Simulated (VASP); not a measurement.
A run of VASP 6.6.1 is set up as follows.

INCAR

```
PREC = Accurate
ENCUT = 520
EDIFF = 1E-6
ISMEAR = 0
SIGMA = 0.05
LREAL = False
LASPH = True
NELM = 120
ALGO = Normal
ISIF = 2
LWAVE = False
LCHARG = False
LDIPOL = True
IDIPOL = 3
DIPOL = 0.5 0.5 0.352
GGA = PE
IVDW = 12
NBANDS = 16
GGA_COMPAT = False
NELMDL = -8
```

KPOINTS

```
Automatic mesh
0
Gamma
  12 12 1
```

Contents of POSCAR:

```
BN
1.0
    2.5081782805      0.0000000000      0.0000000000
   -1.2540891402      2.1721461081      0.0000000000
    0.0000000000      0.0000000000     17.5000000000
B N
2 2
Direct
    0.3333333333      0.6666666667      0.2571428571
    0.3333333333      1.1666666667      0.4474285714
    0.6666666667      0.3333333333      0.2571428571
    0.0000000000      1.5000000000      0.4474285714
```

Potentials or basis: VASP PAW PBE potentials, release 64 (B, N).

The run is started by

```sh
$ cat potpaw_PBE.64/B/POTCAR potpaw_PBE.64/N/POTCAR > POTCAR
$ mpirun -np 1 vasp_std > vasp.out
```

**Question.** Predict the band gap on the k mesh.

**Answer.** 4.11 eV (least direct gap 4.32 eV).

**Question.** What does it give for the largest force?

**Answer.** 0.054 eV/Å.

Forces in eV/Å, atoms in the order of the input:
```
B    0.003  0.002 -0.007
B   -0.003 -0.002  0.007
N   -0.031 -0.018 -0.041
N    0.031  0.018  0.041
```

Caveat: the cell differs from its parent crystal (layers slid over each other).

Run time: the PBE+D3(BJ) single point behind this (4 atoms in its input) took 85 s on one MPI rank of Intel Xeon 8481C. The host was shared, so the time is rough.
